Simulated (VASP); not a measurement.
# Al14ZnO24 (a cell with a defect) in VASP: settings compared

Aim: see how the results for Al14ZnO24 (a cell with a defect) move with the level of theory and the settings. Levels: PBE, LDA. Tasks: single point.

All numbers are computed with VASP 6.6.1; they aren't measurements. Logs are shortened: lines on timing, memory, paths and dates and some standing lists are left out, and cuts for length are marked.

**1. The cell of the first run**

The cell holds a defect, 39 atoms: a = 5.181 Å, b = 10.361 Å, c = 10.361 Å, α = 55.29°, β = 55.29°, γ = 55.29°.

**2. Single point, PBE**

The input, INCAR:

```
SYSTEM = Al14ZnO24
PREC = Accurate ; ENCUT = 520
EDIFF = 1E-6 ; ISMEAR = -1
SIGMA = 0.01 ; LREAL = Auto
LASPH = .True. ; NELM = 120
ALGO = Normal ; ISIF = 2
LWAVE = .False. ; LCHARG = .False.
GGA = PE ; NBANDS = 124
NELECT = 202.0 ; GGA_COMPAT = .False.
```

The input, KPOINTS:

```
Automatic mesh
0
Gamma
  1 1 1
  0.25 0.25 0.25
```

The input, POSCAR:

```
Al14ZnO24
1.0
    2.4039417600      1.3879164200      4.3742070900
   -4.8078835200      2.7758328500      8.7484141900
    0.0000000000     -5.5516656900      8.7484141900
Zn Al O
1 14 24
Direct
    0.8089444901      0.3895831572      0.4011417817
    0.1453553325      0.0734855061      0.0759266783
    0.3371801813      0.1766753531      0.1773601319
    0.6488777291      0.3268709118      0.8196160078
    0.8457746566      0.4268127562      0.9311155771
    0.1524757902      0.0760571503      0.5747065417
    0.3452034214      0.1807759936      0.6646541136
    0.6586643304      0.8212038984      0.3217266487
    0.8538036245      0.9334877122      0.4218377073
    0.1586626764      0.5746611419      0.0761736806
    0.3542406560      0.6643933641      0.1798891368
    0.6467514663      0.8250311892      0.8264484775
    0.8508212788      0.9250427520      0.9269554705
    0.1518669043      0.5755928116      0.5759500271
    0.3559392261      0.6747526549      0.6752010461
    0.4514757577      0.0260468930      0.3729283343
    0.9787920758      0.1110572133      0.2700041642
    0.1115702773      0.3782598812      0.1867316012
    0.7519203091      0.2222952421      0.0262535583
    0.2322540901      0.2611116307      0.4907184004
    0.5575024297      0.4919874540      0.1056323896
    0.4404385138      0.0257363839      0.8783911023
    0.9386749520      0.1193926421      0.7936910547
    0.0512275652      0.3771911436      0.7231411923
    0.7505788521      0.1830133453      0.5625090457
    0.2558147030      0.2761613591      0.9651417247
    0.5264868076      0.4780347971      0.6373538278
    0.3903715476      0.5563700647      0.3780143655
    0.9434770494      0.6403374511      0.2613842587
    0.0596993960      0.8754275876      0.2181700943
    0.7513358948      0.7241959417      0.0262206549
    0.2471569166      0.7847034600      0.4744047880
    0.5689891071      0.9706199529      0.1217650904
    0.4458941861      0.5327728186      0.8704629248
    0.9348255015      0.6289950763      0.7786878930
    0.0614187059      0.8708549145      0.7250272143
    0.7485748818      0.7241137196      0.5283236030
    0.2494634464      0.7879969597      0.9624185890
    0.5602977887      0.9583005148      0.6300699188
```

Potentials or basis: VASP PAW PBE potentials, release 64 (Zn, Al, O).

Started as:

```sh
> cat potpaw_PBE.64/Zn/POTCAR potpaw_PBE.64/Al/POTCAR potpaw_PBE.64/O/POTCAR > POTCAR
> mpirun -np 1 vasp_std > vasp.out
```

OUTCAR:

```text
SYSTEM = Al14ZnO24
   PREC = Accurate
   ENCUT = 520
   EDIFF = 1E-6
   ISMEAR = -1
   LREAL = Auto
   LASPH = .True.
   NELM = 120
   ISIF = 2
   GGA = PE
   NELECT = 202.0

 ion  position               nearest neighbor table
   1  0.809  0.390  0.401-  18 1.88  25 1.89  28 1.90  20 2.24  27 2.43  29 2.44   6 2.71  10 2.82
                            14 2.84   3 3.08   7 3.10  11 3.16
   2  0.145  0.073  0.076-  30 1.85  17 1.86  22 1.87  19 1.87  26 1.98  33 2.03   3 2.63   9 2.76
                            13 2.83   5 2.83   3 3.31  11 3.35
   3  0.337  0.177  0.177-  18 1.75  17 1.87  16 1.90  19 1.94  33 2.01  26 2.01   2 2.63   8 2.86
                             4 2.87   1 3.08   6 3.27  10 3.29   2 3.31
   4  0.649  0.327  0.820-  27 1.81  23 1.86  26 1.88  24 1.97  34 2.01  19 2.01   5 2.71  15 2.78
                             7 2.80   3 2.87   5 3.27  13 3.28
   5  0.846  0.427  0.931-  21 1.77  26 1.88  35 1.90  19 1.99  34 2.00  24 2.02   4 2.71  10 2.76
                             2 2.83  14 2.85  12 3.26   4 3.27
   6  0.152  0.076  0.575-  25 1.76  20 1.79  16 1.92  36 1.92  39 1.98  23 2.08   7 2.55   1 2.71
                             9 2.81  13 2.83   3 3.27  15 3.29   7 3.33
   7  0.345  0.181  0.665-  25 1.74  20 1.79  24 1.91  23 1.99  22 2.00  39 2.06   6 2.55   4 2.80
                            12 2.87   1 3.10  14 3.27   6 3.33
   8  0.659  0.821  0.322-  29 1.79  33 1.88  32 1.89  30 1.97  37 1.99  16 1.99   9 2.71  11 2.79
                            15 2.83   3 2.86  13 3.23   9 3.28
   9  0.854  0.933  0.422-  17 1.78  39 1.87  32 1.89  16 1.97  30 2.03  37 2.04   8 2.71   2 2.76
[... 23 lines left out ...]
  26  0.256  0.276  0.965-   4 1.88   5 1.88   2 1.98   3 2.01
  27  0.526  0.478  0.637-   4 1.81  15 1.89  14 1.91   1 2.43
  28  0.390  0.556  0.378-  14 1.75  11 1.76   1 1.90
  29  0.943  0.640  0.261-   8 1.79  10 1.89  11 1.90   1 2.44
  30  0.060  0.875  0.218-   2 1.85  11 1.94   8 1.97   9 2.03
  31  0.751  0.724  0.026-  10 1.93  11 1.94  13 1.96  12 1.96
  32  0.247  0.785  0.474-   9 1.89   8 1.89  15 1.96  14 2.02
  33  0.569  0.971  0.122-  13 1.84   8 1.88   3 2.01   2 2.03
  34  0.446  0.533  0.870-  15 1.84  10 1.91   5 2.00   4 2.01
  35  0.935  0.629  0.779-  12 1.86   5 1.90  14 1.98  15 2.02
  36  0.061  0.871  0.725-  15 1.87   6 1.92  13 1.98  12 1.99
  37  0.749  0.724  0.528-  15 1.87  14 1.90   8 1.99   9 2.04
  38  0.249  0.788  0.962-  13 1.83  12 1.83  10 2.02  11 2.08
  39  0.560  0.958  0.630-  12 1.84   9 1.87   6 1.98   7 2.06

  LATTYP: Found a base centered monoclinic cell.
 ALAT       =    14.1357249055
 B/A-ratio  =     0.6802457681
 C/A-ratio  =     0.3664920511
 COS(beta)  =    -0.1016821385

  Lattice vectors:

 A1 = (   7.2118252800,  -1.3879164300,  -4.3742071000)
 A2 = (   2.4039417600,   6.9395821100,  -4.3742071000)
 A3 = (   2.4039417600,   1.3879164200,   4.3742070900)

Analysis of symmetry for initial positions (statically):
=====================================================================
 Subroutine PRICEL returns:
 Original cell was already a primitive cell.

 Routine SETGRP: Setting up the symmetry group for a
 base centered monoclinic supercell.

 Subroutine GETGRP returns: Found  1 space group operations
 (whereof  1 operations were pure point group operations)
 out of a pool of  4 trial point group operations.

The static configuration has the point symmetry C_1 .

Analysis of symmetry for dynamics (positions and initial velocities):
=====================================================================
 Subroutine PRICEL returns:
 Original cell was already a primitive cell.

 Routine SETGRP: Setting up the symmetry group for a
 base centered monoclinic supercell.

 Subroutine GETGRP returns: Found  1 space group operations
 (whereof  1 operations were pure point group operations)
 out of a pool of  4 trial point group operations.

The dynamic configuration has the point symmetry C_1 .

 Subroutine INISYM returns: Found  1 space group operations
 (whereof  1 operations are pure point group operations),
 and found     1 'primitive' translations

----------------------------------------------------------------------------------------

                                     Primitive cell

  volume of cell :     350.2659

  direct lattice vectors                    reciprocal lattice vectors
     2.403941760  1.387916420  4.374207090     0.207991728  0.120084080  0.076204287
    -4.807883520  2.775832850  8.748414190    -0.103995864  0.060042040  0.038102144
     0.000000000 -5.551665690  8.748414190    -0.000000000 -0.120084080  0.038102144

  length of vectors
     5.180630815 10.361261641 10.361261640     0.251967932  0.125983966  0.125983966

  position of ions in fractional coordinates (direct lattice)
     0.808944490  0.389583157  0.401141782
     0.145355333  0.073485506  0.075926678
     0.337180181  0.176675353  0.177360132
     0.648877729  0.326870912  0.819616008
     0.845774657  0.426812756  0.931115577
     0.152475790  0.076057150  0.574706542
[... 31 lines left out ...]
     0.249463446  0.787996960  0.962418589
     0.560297789  0.958300515  0.630069919

  ion indices of the primitive-cell ions
   primitive index   ion index
                 1           1
                 2           2
                 3           3
                 4           4
                 5           5
                 6           6
[... 31 lines left out ...]
                38          38
                39          39

----------------------------------------------------------------------------------------

 KPOINTS: Automatic mesh

Automatic generation of k-mesh.
 Grid dimensions read from file:
 generate k-points for:    1    1    1

 Generating k-lattice:

  Cartesian coordinates                     Fractional coordinates (reciprocal lattice)
     0.207991728  0.120084080  0.076204287     1.000000000  0.000000000  0.000000000
    -0.103995864  0.060042040  0.038102144    -0.000000000  1.000000000  0.000000000
    -0.000000000 -0.120084080  0.038102144     0.000000000  0.000000000  1.000000000

  Length of vectors
     0.251967932  0.125983966  0.125983966

  Shift w.r.t. Gamma in fractional coordinates (k-lattice)
     0.250000000  0.250000000  0.250000000

 Subroutine IBZKPT returns following result:
 ===========================================

 Found      1 irreducible k-points:

 Following reciprocal coordinates:
            Coordinates               Weight
  0.250000  0.250000  0.250000      2.000000
   k-points           NKPTS =      1   k-points in BZ     NKDIM =      1   number of bands    NBANDS=    124
   number of dos      NEDOS =    301   number of ions     NIONS =     39
   total plane-waves  NPLWV = 256000
   dimension x,y,z NGX =    40 NGY =   80 NGZ =   80
   dimension x,y,z NGXF=    80 NGYF=  160 NGZF=  160
   ions per type =               1  14  24
   NGX,Y,Z   is equivalent  to a cutoff of  12.84, 12.84, 12.84 a.u.
   NGXF,Y,Z  is equivalent  to a cutoff of  25.67, 25.67, 25.67 a.u.
 SYSTEM =  Al14ZnO24
   PREC   = accura    normal or accurate (medium, high low for compatibility)
   ISTART =      0    job   : 0-new  1-cont  2-samecut
   ICHARG =      2    charge: 1-file 2-atom 10-const
   ISPIN  =      1    spin polarized calculation?
   LNONCOLLINEAR =      F non collinear calculations
   LSORBIT =      F    spin-orbit coupling
   LASPH  =      T    aspherical Exc in radial PAW
   ENCUT  =  520.0 eV  38.22 Ry    6.18 a.u.   9.63 19.27 19.27*2*pi/ulx,y,z
   NELM   =    120;   NELMIN=  2; NELMDL= -5     # of ELM steps
   EDIFF  = 0.1E-05   stopping-criterion for ELM
   LREAL  =      T    real-space projection
   EDIFFG = 0.1E-04   stopping-criterion for IOM
   NSW    =      0    number of steps for IOM
   IBRION =     -1    ionic relax: 0-MD 1-quasi-New 2-CG
   NFREE  =      0    steps in history (QN), initial steepest desc. (CG)
   ISIF   =      2    stress and relaxation
   ISYM   =      2    0-nonsym 1-usesym 2-fastsym
   POTIM  = 0.5000    time-step for ionic-motion
   TEBEG  =    0.0;   TEEND  =   0.0 temperature during run
   PSTRESS=    0.0 pullay stress
   NELECT =     202.0000    total number of electrons
   NUPDOWN=      -1.0000    fix difference up-down
   EMIN   =  10.00;   EMAX   =-10.00  energy-range for DOS
   EFERMI =   0.00;   METHOD = LEGACY
   ISMEAR =    -1;   SIGMA  =   0.01  broadening in eV -4-tet -1-fermi 0-gaus
   EFERMI_NEDOS =   21; number of points for ismear=-14 and -15
   IALGO  =     38    algorithm
   IMIX   =      4    mixing-type and parameters
     AMIX     =   0.40;   BMIX     =  1.00
     AMIX_MAG =   1.60;   BMIX_MAG =  1.00
  volume/ion in A,a.u.               =       8.98        60.61
  Fermi-wavevector in a.u.,A,eV,Ry     =   1.362676  2.575085 25.264474  1.856886
  Thomas-Fermi vector in A             =   2.489145
   LORBIT       =      0    0 simple, 1 ext, 2 COOP (PROOUT), +10 PAW based schemes
   GGA     = PE    functional components
   LHFCALC =     F    Hartree Fock is set to
   AEXX    =    0.0000 exact exchange contribution
   IVDW    =     0    specifies the selected vdW correction
   LEPSILON=     F    determine dielectric tensor
   LRPA    =     F    only Hartree local field effects (RPA)
 non-spin polarized calculation
  energy-cutoff  :      520.00
  volume of cell :      350.27
 maximum number of plane-waves:      9444
 NGX is ok and might be reduce to    40
   NGX = 19   NGY = 39   NGZ = 39

 number of electron     202.0000007 magnetization

 Free energy of the ion-electron system (eV)
  ---------------------------------------------------
  ext. energy  EPLUGINS =         0.00000000
  ---------------------------------------------------
  free energy    TOTEN  =      -251.32947770 eV

  energy without entropy =     -251.32947770  energy(sigma->0) =     -251.32947770

 E-fermi :   6.7769     XC(G=0): -11.5172

 val. band max:        6.4723900994   @ k =   0.2500   0.2500   0.2500
 cond. band min:      11.7614982022   @ k =   0.2500   0.2500   0.2500
 fundamental gap:      5.2891081028
 Fermi energy:         6.7769421954

 k-point     1 :       0.2500    0.2500    0.2500
  band No.  band energies     occupation
      1     -14.0544      2.00000
      2     -13.1348      2.00000
      3     -13.1197      2.00000
      4     -13.0850      2.00000
      5     -12.8118      2.00000
      6     -12.7620      2.00000
[... 105 lines left out ...]
    112      14.9171      0.00000
    113      15.0561      0.00000
 [bands above 113 left out]

------------------------ aborting loop because EDIFF is reached ----------------------------------------

  FORCE on cell =-STRESS in cart. coord.  units (eV):
  Direction    XX          YY          ZZ          XY          YZ          ZX
  --------------------------------------------------------------------------------------
  -------------------------------------------------------------------------------------
  Total       58.6817677     62.3154593     58.3330560     -0.2066820      0.0752282     -1.4862880
  in kB      268.4206549    285.0417948    266.8255866     -0.9453998      0.3441071     -6.7985409
  external PRESSURE =     273.4293455 kB  Pullay stress =       0.0000000 kB

 VOLUME and BASIS-vectors are now :
 -----------------------------------------------------------------------------
  energy-cutoff  :      520.00
  volume of cell :      350.27
      direct lattice vectors                 reciprocal lattice vectors
     2.403941760  1.387916420  4.374207090     0.207991728  0.120084080  0.076204287
    -4.807883520  2.775832850  8.748414190    -0.103995864  0.060042040  0.038102144
     0.000000000 -5.551665690  8.748414190    -0.000000000 -0.120084080  0.038102144

 POSITION                                       TOTAL-FORCE (eV/Angst)
 -----------------------------------------------------------------------------------
      0.07159     -0.02284     10.45608         0.096169      0.046151      1.529130
     -0.00388     -0.01580      1.94293         0.002916      0.004071     -0.047612
     -0.03887     -0.02624      4.57215        -0.114875     -0.057265     -0.006755
     -0.01169     -2.74231     12.86827         0.026480     -0.048152      0.002042
     -0.01887     -2.81062     15.57931         0.027328     -0.007988     -0.007824
      0.00087     -2.76783      6.36011         0.026505     -0.078476     -0.154447
[... 31 lines left out ...]
     -3.18890     -2.80944     16.40457        -0.006796     -0.013127     -0.039790
     -3.26047     -0.06021     16.34658        -0.038887      0.016675     -0.017676
 -----------------------------------------------------------------------------------
    total drift:                                0.000669     -0.007523      0.008143

  FREE ENERGIE OF THE ION-ELECTRON SYSTEM (eV)
  ---------------------------------------------------
  free  energy   TOTEN  =      -251.3294776996 eV

  energy  without entropy=     -251.3294776996  energy(sigma->0) =     -251.32947770
```

Run time: 4.6 min. Hardware: 1 thread of Intel Xeon (Emerald Rapids), shared host; peak memory 0.55 GiB.

Results:

| Quantity | Value |
| --- | --- |
| Free energy | -251.3295 eV |
| Largest force | 1.533 eV/Å |

Forces on the atoms (eV/Å):
```
Zn   0.096  0.046  1.529
Al   0.003  0.004 -0.048
Al  -0.115 -0.057 -0.007
Al   0.026 -0.048  0.002
Al   0.027 -0.008 -0.008
Al   0.027 -0.078 -0.154
Al  -0.026  0.120 -0.053
Al  -0.026  0.026 -0.008
Al  -0.008 -0.007 -0.007
Al   0.003  0.039 -0.066
Al   0.144 -0.083  0.017
Al  -0.035 -0.018 -0.034
Al  -0.023 -0.011  0.001
Al  -0.018 -0.001 -0.069
Al  -0.015  0.015 -0.029
O    0.013 -0.010 -0.036
O    0.026  0.002 -0.059
O   -0.051  0.068 -0.067
O   -0.006 -0.002 -0.036
O   -0.144 -0.017 -0.167
O   -0.024  0.035 -0.041
O   -0.005  0.015 -0.026
O   -0.006  0.008 -0.035
O    0.005  0.005 -0.029
O    0.010  0.009 -0.155
O   -0.007  0.007 -0.024
O    0.030  0.003 -0.039
O    0.053 -0.057 -0.052
O    0.023 -0.043 -0.031
O    0.048 -0.012 -0.045
O   -0.004  0.005 -0.017
O    0.010  0.003 -0.025
O    0.011 -0.003 -0.022
O    0.005  0.029 -0.042
O    0.000  0.016 -0.016
O    0.002 -0.001 -0.033
O   -0.004 -0.003 -0.011
O   -0.007 -0.013 -0.040
O   -0.039  0.017 -0.018
```

Caveat: the k points lie up to 1.22 Å⁻¹ apart, too coarse for converged energies, forces and pressures; the cell carries a net charge on a neutralising background, which shifts energy and pressure; the cell is charged against a uniform background, so pressure and absolute levels hang on convention.

(Continued in part 2 of 2.)
